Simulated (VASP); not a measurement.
# TiSi2 (Cmcm) in VASP: single point with r2SCAN

Aim: the single point of TiSi2 with r2SCAN.

Program: VASP 6.6.1. These are calculated values, not measurements. Logs are shortened: lines on timing, memory, paths and dates and some standing lists are left out, and cuts for length are marked.

## Step 1: The cell of the first run

It takes space group Cmcm (No. 63, orthorhombic). The conventional cell has a = 3.529 Å, b = 13.504 Å, c = 3.565 Å, α = 90.00°, β = 90.00°, γ = 90.00°. Within 3.6 Å of Ti (site symmetry m2m) lie 10 Si at 2.58 to 2.81 Å and 6 Ti at 3.31 to 3.56 Å. Within 3.3 Å of Si (site symmetry m2m) lie 8 Si at 2.51 to 3.15 Å and 4 Ti at 2.66 Å. Si (site symmetry m2m) has 6 Si at 2.38 to 3.15 Å and 6 Ti at 2.58 to 2.81 Å within 3.2 Å.

## Step 2: Single point, r2SCAN

POSCAR

```
TiSi2
1.0
    1.7646915825     -6.7521864973      0.0000000000
    1.7646915825      6.7521864973      0.0000000000
    0.0000000000      0.0000000000      3.5646600576
Ti Si
2 4
Direct
    0.1031414731      0.8968585269      0.2500000000
    0.8968585269      0.1031414731      0.7500000000
    0.7503489400      0.2496510600      0.2500000000
    0.2496510600      0.7503489400      0.7500000000
    0.4415907139      0.5584092861      0.2500000000
    0.5584092861      0.4415907139      0.7500000000
```

INCAR.step1

```
SYSTEM = TiSi2
PREC = Accurate
ENCUT = 520
ISMEAR = -1
SIGMA = 0.05
LREAL = .False.
LASPH = .True.
NELM = 60
NBANDS = 29
GGA = PE
ALGO = Normal
EDIFF = 1E-4
LWAVE = .True.
LCHARG = .False.
```

INCAR.step2

```
SYSTEM = TiSi2
PREC = Accurate
ENCUT = 520
EDIFF = 1E-6
ISMEAR = -1
SIGMA = 0.05
LREAL = .False.
LASPH = .True.
NELM = 60
ALGO = Normal
ISIF = 2
LWAVE = .False.
LCHARG = .False.
METAGGA = R2SCAN
LMIXTAU = .True.
NBANDS = 29
ISTART = 1
```

KPOINTS

```
regular mesh
0
Gamma
  8 8 8
  0 0 0
```

Potentials or basis: VASP PAW PBE potentials, release 64 (Ti_sv, Si).

The run is started by

```sh
cat potpaw_PBE.64/Ti_sv/POTCAR potpaw_PBE.64/Si/POTCAR > POTCAR
cp INCAR.step1 INCAR
mpirun -np 1 vasp_std > vasp.out
cp INCAR.step2 INCAR
mpirun -np 1 vasp_std > vasp.out
```

OUTCAR:

```text
SYSTEM = TiSi2
   PREC = Accurate
   ENCUT = 520
   EDIFF = 1E-6
   ISMEAR = -1
   LREAL = .False.
   LASPH = .True.
   NELM = 60
   ISIF = 2
   METAGGA = R2SCAN
   ISTART = 1

 ion  position               nearest neighbor table
   1  0.103  0.897  0.250-   6 2.58   6 2.58   6 2.58   6 2.58   3 2.66   3 2.66   4 2.66   4 2.66
                             5 2.81   5 2.81
   2  0.897  0.103  0.750-   5 2.58   5 2.58   5 2.58   5 2.58   4 2.66   4 2.66   3 2.66   3 2.66
                             6 2.81   6 2.81
   3  0.750  0.250  0.250-   4 2.51   4 2.51   4 2.51   4 2.51   1 2.66   1 2.66   2 2.66   2 2.66
                             5 3.13   5 3.13   6 3.15   6 3.15
   4  0.250  0.750  0.750-   3 2.51   3 2.51   3 2.51   3 2.51   2 2.66   2 2.66   1 2.66   1 2.66
                             6 3.13   6 3.13   5 3.15   5 3.15
   5  0.442  0.558  0.250-   6 2.38   6 2.38   2 2.58   2 2.58   2 2.58   2 2.58   1 2.81   1 2.81
                             3 3.13   3 3.13   4 3.15   4 3.15
   6  0.558  0.442  0.750-   5 2.38   5 2.38   1 2.58   1 2.58   1 2.58   1 2.58   2 2.81   2 2.81
                             4 3.13   4 3.13   3 3.15   3 3.15

  LATTYP: Found a base centered orthorhombic cell.
 ALAT       =     3.5293831650
 B/A-ratio  =     3.8262700204
 C/A-ratio  =     1.0099952006

  Lattice vectors:

 A1 = (   1.7646915825,  -6.7521864973,   0.0000000000)
 A2 = (   1.7646915825,   6.7521864973,   0.0000000000)
 A3 = (   0.0000000000,   0.0000000000,   3.5646600576)

Analysis of symmetry for initial positions (statically):
=====================================================================
 Subroutine PRICEL returns:
 Original cell was already a primitive cell.

 Routine SETGRP: Setting up the symmetry group for a
 base centered orthorhombic supercell.

 Subroutine GETGRP returns: Found  8 space group operations
 (whereof  4 operations were pure point group operations)
 out of a pool of  8 trial point group operations.

The static configuration has the point symmetry C_2h.
 The point group associated with its full space group is D_2h.

Analysis of symmetry for dynamics (positions and initial velocities):
=====================================================================
 Subroutine PRICEL returns:
 Original cell was already a primitive cell.

 Routine SETGRP: Setting up the symmetry group for a
 base centered orthorhombic supercell.

 Subroutine GETGRP returns: Found  8 space group operations
 (whereof  4 operations were pure point group operations)
 out of a pool of  8 trial point group operations.

The dynamic configuration has the point symmetry C_2h.
 The point group associated with its full space group is D_2h.

 Subroutine INISYM returns: Found  8 space group operations
 (whereof  4 operations are pure point group operations),
 and found     1 'primitive' translations

----------------------------------------------------------------------------------------

                                     Primitive cell

  volume of cell :      84.9496

  direct lattice vectors                    reciprocal lattice vectors
     1.764691583 -6.752186497  0.000000000     0.283335629 -0.074050087  0.000000000
     1.764691583  6.752186497  0.000000000     0.283335629  0.074050087  0.000000000
     0.000000000  0.000000000  3.564660058     0.000000000  0.000000000  0.280531659

  length of vectors
     6.978979788  6.978979788  3.564660058     0.292852342  0.292852342  0.280531659

  position of ions in fractional coordinates (direct lattice)
     0.103141473  0.896858527  0.250000000
     0.896858527  0.103141473  0.750000000
     0.750348940  0.249651060  0.250000000
     0.249651060  0.750348940  0.750000000
     0.441590714  0.558409286  0.250000000
     0.558409286  0.441590714  0.750000000

  ion indices of the primitive-cell ions
   primitive index   ion index
                 1           1
                 2           2
                 3           3
                 4           4
                 5           5
                 6           6

----------------------------------------------------------------------------------------

 KPOINTS: regular mesh

Automatic generation of k-mesh.
 Grid dimensions read from file:
 generate k-points for:    8    8    8

 Generating k-lattice:

  Cartesian coordinates                     Fractional coordinates (reciprocal lattice)
     0.035416954 -0.009256261  0.000000000     0.125000000  0.000000000  0.000000000
     0.035416954  0.009256261  0.000000000     0.000000000  0.125000000  0.000000000
     0.000000000  0.000000000  0.035066457     0.000000000  0.000000000  0.125000000

  Length of vectors
     0.036606543  0.036606543  0.035066457

  Shift w.r.t. Gamma in fractional coordinates (k-lattice)
     0.000000000  0.000000000  0.000000000

 Subroutine IBZKPT returns following result:
 ===========================================

 Found    105 irreducible k-points:

 Following reciprocal coordinates:
            Coordinates               Weight
  0.000000  0.000000  0.000000      1.000000
  0.125000  0.000000  0.000000      4.000000
  0.250000  0.000000  0.000000      4.000000
  0.375000  0.000000  0.000000      4.000000
  0.500000  0.000000  0.000000      2.000000
  0.125000  0.125000  0.000000      2.000000
[... 16 lines left out ...]
  0.125000  0.000000  0.125000      8.000000
  0.250000  0.000000  0.125000      8.000000
 [... further k-points ...]
   k-points           NKPTS =    105   k-points in BZ     NKDIM =    105   number of bands    NBANDS=     29
   number of dos      NEDOS =    301   number of ions     NIONS =      6
   total plane-waves  NPLWV =  81648
   dimension x,y,z NGX =    54 NGY =   54 NGZ =   28
   dimension x,y,z NGXF=   108 NGYF=  108 NGZF=   56
   ions per type =               2   4
   NGX,Y,Z   is equivalent  to a cutoff of  12.86, 12.86, 13.06 a.u.
   NGXF,Y,Z  is equivalent  to a cutoff of  25.73, 25.73, 26.12 a.u.
 SYSTEM =  TiSi2
   PREC   = accura    normal or accurate (medium, high low for compatibility)
   ISTART =      1    job   : 0-new  1-cont  2-samecut
   ICHARG =      0    charge: 1-file 2-atom 10-const
   ISPIN  =      1    spin polarized calculation?
   LNONCOLLINEAR =      F non collinear calculations
   LSORBIT =      F    spin-orbit coupling
   LASPH  =      T    aspherical Exc in radial PAW
   ENCUT  =  520.0 eV  38.22 Ry    6.18 a.u.  12.98 12.98  6.63*2*pi/ulx,y,z
   NELM   =     60;   NELMIN=  2; NELMDL=  0     # of ELM steps
   EDIFF  = 0.1E-05   stopping-criterion for ELM
   LREAL  =      F    real-space projection
   EDIFFG = 0.1E-04   stopping-criterion for IOM
   NSW    =      0    number of steps for IOM
   IBRION =     -1    ionic relax: 0-MD 1-quasi-New 2-CG
   NFREE  =      0    steps in history (QN), initial steepest desc. (CG)
   ISIF   =      2    stress and relaxation
   ISYM   =      2    0-nonsym 1-usesym 2-fastsym
   POTIM  = 0.5000    time-step for ionic-motion
   TEBEG  =    0.0;   TEEND  =   0.0 temperature during run
   PSTRESS=    0.0 pullay stress
   NELECT =      40.0000    total number of electrons
   NUPDOWN=      -1.0000    fix difference up-down
   EMIN   =  10.00;   EMAX   =-10.00  energy-range for DOS
   EFERMI =   0.00;   METHOD = LEGACY
   ISMEAR =    -1;   SIGMA  =   0.05  broadening in eV -4-tet -1-fermi 0-gaus
   EFERMI_NEDOS =   21; number of points for ismear=-14 and -15
   IALGO  =     38    algorithm
   IMIX   =      4    mixing-type and parameters
     AMIX     =   0.40;   BMIX     =  1.00
     AMIX_MAG =   1.60;   BMIX_MAG =  1.00
  volume/ion in A,a.u.               =      14.16        95.54
  Fermi-wavevector in a.u.,A,eV,Ry     =   1.273623  2.406799 22.070237  1.622117
  Thomas-Fermi vector in A             =   2.406437
   LORBIT       =      0    0 simple, 1 ext, 2 COOP (PROOUT), +10 PAW based schemes
   METAGGA = R2SCAN    functional components
   LHFCALC =     F    Hartree Fock is set to
   AEXX    =    0.0000 exact exchange contribution
   IVDW    =     0    specifies the selected vdW correction
   LEPSILON=     F    determine dielectric tensor
   LRPA    =     F    only Hartree local field effects (RPA)
 non-spin polarized calculation
  energy-cutoff  :      520.00
  volume of cell :       84.95
 maximum number of plane-waves:      2315
 NGX is ok and might be reduce to    54

 number of electron      40.0000005 magnetization

 Free energy of the ion-electron system (eV)
  ---------------------------------------------------
  ext. energy  EPLUGINS =         0.00000000
  ---------------------------------------------------
  free energy    TOTEN  =       -64.27657912 eV

  energy without entropy =      -64.26554565  energy(sigma->0) =      -64.27106239

 E-fermi :  10.6408     XC(G=0): -12.4438

 val. band max:       10.6381277428   @ k =  -0.1250   0.1250   0.1250
 cond. band min:      10.6409924976   @ k =   0.5000   0.3750   0.0000
 fundamental gap:      0.0028647548
 Fermi energy:        10.6408079166

 k-point     1 :       0.0000    0.0000    0.0000
  band No.  band energies     occupation
      1     -48.5793      2.00000
      2     -48.5693      2.00000
      3     -23.8975      2.00000
      4     -23.8514      2.00000
      5     -23.8432      2.00000
      6     -23.8372      2.00000
[... 21 lines left out ...]
     28      13.7758      0.00000
     29      13.9582      0.00000

 k-point     2 :       0.1250    0.0000    0.0000
  band No.  band energies     occupation
      1     -48.5786      2.00000
      2     -48.5687      2.00000
      3     -23.8953      2.00000
      4     -23.8634      2.00000
      5     -23.8481      2.00000
      6     -23.8420      2.00000
[... 21 lines left out ...]
     28      13.8643      0.00000
     29      13.9118      0.00000

 k-point     3 :       0.2500    0.0000    0.0000
  band No.  band energies     occupation
      1     -48.5768      2.00000
      2     -48.5671      2.00000
      3     -23.8933      2.00000
      4     -23.8891      2.00000
      5     -23.8741      2.00000
      6     -23.8391      2.00000
[... 638 lines left out ...]
      5     -23.8539      2.00000
      6     -23.8476      2.00000
[... 21 lines left out ...]
     28      14.1522      0.00000
     29      14.2452      0.00000

 k-point    24 :       0.2500    0.0000    0.1250
  band No.  band energies     occupation
      1     -48.5759      2.00000
      2     -48.5669      2.00000
      3     -23.8914      2.00000
      4     -23.8867      2.00000
      5     -23.8736      2.00000
      6     -23.8509      2.00000
[... 21 lines left out ...]
     28      14.1912      0.00000
     29      14.4931      0.00000

 [... further k-points ...]

------------------------ aborting loop because EDIFF is reached ----------------------------------------

  FORCE on cell =-STRESS in cart. coord.  units (eV):
  Direction    XX          YY          ZZ          XY          YZ          ZX
  --------------------------------------------------------------------------------------
  -------------------------------------------------------------------------------------
  Total        0.1448933      0.2094539      0.0974627      0.0000000      0.0000000      0.0000000
  in kB        2.7327342      3.9503692      1.8381788      0.0000000      0.0000000      0.0000000
  external PRESSURE =       2.8404274 kB  Pullay stress =       0.0000000 kB

 VOLUME and BASIS-vectors are now :
 -----------------------------------------------------------------------------
  energy-cutoff  :      520.00
  volume of cell :       84.95
      direct lattice vectors                 reciprocal lattice vectors
     1.764691583 -6.752186497  0.000000000     0.283335629 -0.074050087  0.000000000
     1.764691583  6.752186497  0.000000000     0.283335629  0.074050087  0.000000000
     0.000000000  0.000000000  3.564660058     0.000000000  0.000000000  0.280531659

 POSITION                                       TOTAL-FORCE (eV/Angst)
 -----------------------------------------------------------------------------------
      1.76469      5.35933      0.89117         0.000000      0.000316      0.000000
      1.76469     -5.35933      2.67350         0.000000     -0.000316      0.000000
      1.76469     -3.38081      0.89117         0.000000      0.001971     -0.000000
      1.76469      3.38081      2.67350         0.000000     -0.001971     -0.000000
      1.76469      0.78878      0.89117         0.000000     -0.013611      0.000000
      1.76469     -0.78878      2.67350         0.000000      0.013611      0.000000
 -----------------------------------------------------------------------------------
    total drift:                               -0.000000     -0.000000      0.000000

  FREE ENERGIE OF THE ION-ELECTRON SYSTEM (eV)
  ---------------------------------------------------
  free  energy   TOTEN  =       -64.2765791223 eV

  energy  without entropy=      -64.2655456489  energy(sigma->0) =      -64.27106239
```

Wall time 17 min (1 thread of AMD EPYC 9R45 (Zen 5), shared host); peak memory 0.41 GiB.

What came out:

```
Free energy            : -64.2766 eV
Pressure               : 0.3 GPa
Largest force          : 0.014 eV/Å
Band gap on the k mesh : zero (bands 20 and 21 overlap by 1.03 eV)
```

Forces on the atoms (eV/Å):
```
Ti   0.000  0.000  0.000
Ti   0.000  0.000  0.000
Si   0.000  0.002  0.000
Si   0.000 -0.002  0.000
Si   0.000 -0.014  0.000
Si   0.000  0.014  0.000
```

Levels at points of the mesh, in eV from the Fermi level:
| k point | band 18 | band 19 | band 20 | band 21 | band 22 | band 23 |
| --- | --- | --- | --- | --- | --- | --- |
| (0.00, 0.00, 0.00) | -2.24 | -2.20 | 0.45 | 0.84 | 0.89 | 0.94 |
| (0.50, 0.00, 0.00) | -1.60 | -0.67 | -0.65 | -0.58 | 1.28 | 1.61 |
| (0.50, 0.50, 0.00) | -2.18 | -1.23 | 0.37 | 0.67 | 0.77 | 0.94 |
| (0.00, 0.00, 0.50) | -1.72 | -0.08 | -0.08 | 0.87 | 0.87 | 1.50 |
| (0.50, 0.00, 0.50) | -3.50 | -2.65 | -2.65 | 1.92 | 1.92 | 2.13 |
| (0.50, 0.50, 0.50) | -2.24 | -0.97 | -0.97 | 0.56 | 0.56 | 1.87 |

Caveat: the PAW data sets were made with another functional, which shifts forces and pressure a little.
